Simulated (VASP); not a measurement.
Write the native input for VASP 6.6.1 that does the following.

- Task: single point
- Functional: PBE
- Potentials or basis: VASP PAW PBE potentials, release 64 (Si, C, H)
- Cutoff: 520 eV
- k mesh: 1 × 1 × 1, shifted
- Occupations: gaussian, width 0.01 eV
- Spin: no spin polarisation
- Dipole correction: no
- Further INCAR settings: LREAL = Auto; ALGO = Normal; EDIFF = 1e-06; NBANDS = 85

The structure of Si15H2C16 (a cell with a defect) lies in POSCAR:

```
Si15H2C16
1.0
    6.1879230256      0.0000000581      0.0000000000
   -3.0939615631      5.3588985078      0.0000000000
    0.0000000000      0.0000000000     10.1287833594
Si C H
15 16 2
Direct
    0.3374390193      0.1659490021      0.9373944298
   -0.0026779449     -0.0048180951      0.6879341454
    0.0046712557      0.0007066296      0.1904405630
    0.3365668745      0.6652645079      0.9378015444
    0.1620090324      0.8316017721      0.4389942948
   -0.0028533059      0.4978683322      0.6880415100
    0.0048683018      0.5043148582      0.1905550841
    0.8364889851      0.1657933767      0.9379181686
    0.6572032808      0.3298722971      0.4367141443
    0.4997670107     -0.0026950363      0.6873015882
    0.5034872340      0.0017398649      0.1870129009
    0.8377694058      0.6656793694      0.9381156769
    0.6609918239      0.8309252768      0.4369414251
    0.4939843288      0.4955771041      0.6851907276
    0.5114779359      0.5060612717      0.1890876219
    0.3330868391      0.1631912657      0.7498040548
    0.1790578203      0.3405489639      0.2370091113
   -0.0132665957     -0.0192781905      0.5027537921
    0.0044633310      0.0015977945      0.0011225974
    0.3323211764      0.6633780820      0.7504164838
    0.1708044425      0.8368206519      0.2513039700
   -0.0126131665      0.5052301302      0.5032230201
    0.0036417668      0.4993275425      0.0022401349
    0.8339424869      0.1636308236      0.7506201483
    0.6712106162      0.3349820579      0.2499006170
    0.4963573080     -0.0020617866      0.5010017930
    0.5025680780     -0.0005324453      0.0006332301
    0.8329035459      0.6635590683      0.7523052460
    0.6710505051      0.8389465362      0.2494538067
    0.5163903116      0.5098625764      0.5007462465
    0.5040634192      0.5000003259      0.0004515573
    0.0933591227      0.1725980342      0.4640453412
    0.0876276636      0.4161095219      0.4628505847
```

These files were run (other wordings do the same):

INCAR

```
SYSTEM = Si15H2C16
PREC = Accurate
ENCUT = 520
EDIFF = 1E-6
ISMEAR = 0
SIGMA = 0.01
LREAL = Auto
LASPH = .True.
NELM = 120
ALGO = Normal
ISIF = 2
LWAVE = .False.
LCHARG = .False.
GGA = PE
NBANDS = 85
GGA_COMPAT = .False.
```

KPOINTS

```
Automatic mesh
0
Gamma
  1 1 1
  0.25 0.25 0.25
```

Potentials or basis: VASP PAW PBE potentials, release 64 (Si, C, H).

Run with:

```bash
$ cat potpaw_PBE.64/Si/POTCAR potpaw_PBE.64/C/POTCAR potpaw_PBE.64/H/POTCAR > POTCAR
$ mpirun -np 1 vasp_std > vasp.out
```

Results of the run:

The pressure is 0.7 GPa, the largest force is 0.375 eV/Å and the band gap on the k mesh is 0.39 eV.

Caveat: the k points lie up to 0.59 Å⁻¹ apart.

Wall time 8.5 min on 1 thread of Intel Xeon 8481C, on a shared host, peak memory 0.47 GiB.
